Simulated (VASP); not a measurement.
A run of VASP 6.6.1 is set up as follows.

The input INCAR:

```
SYSTEM = KCaZn4
PREC = Accurate ; ENCUT = 520
EDIFF = 1E-6 ; ISMEAR = 0
SIGMA = 0.2 ; LREAL = .False.
LASPH = .True. ; NELM = 80
ALGO = Normal ; ISIF = 2
LWAVE = .False. ; LCHARG = .True.
GGA = PE ; LELF = .True.
LVHAR = .True. ; NBANDS = 42
```

The input KPOINTS:

```
Automatic mesh
0
Gamma
  4 4 4
  0 0 0
```

File POSCAR:

```
KCaZn4
1.0
   -2.6456482177      2.6456482177      5.5492199388
    2.6456482177     -2.6456482177      5.5492199388
    2.6456482177      2.6456482177     -5.5492199388
K Ca Zn
1 1 4
Direct
    0.0000000000      0.0000000000      0.0000000000
    0.5000000000      0.5000000000      0.0000000000
    0.5000000000      0.5000000000      0.5000000000
    0.0000000000      0.0000000000      0.5000000000
    0.5000000000      0.0000000000      0.0000000000
    0.0000000000      0.5000000000      0.0000000000
```

Potentials or basis: VASP PAW PBE potentials, release 64 (K_sv, Ca_sv, Zn).

The run is started by

```console
$ cat potpaw_PBE.64/K_sv/POTCAR potpaw_PBE.64/Ca_sv/POTCAR potpaw_PBE.64/Zn/POTCAR > POTCAR
$ mpirun -np 1 vasp_std > vasp.out
```

Problem. Estimate the pressure.

Solution. 0.3 GPa.

Problem. Estimate the band gap on the k mesh.

Solution. Zero (an odd number of electrons rules out a gap without spin polarisation).

Stress tensor (GPa, compression positive):
```
 0.53  0.00  0.00
 0.00  0.53  0.00
 0.00  0.00 -0.12
```

The PBE single point behind this (6 atoms in its input) took 2 min of wall time on one MPI rank of Intel Xeon Platinum 8375C (Ice Lake). The host was shared with other jobs, which can slow a run.
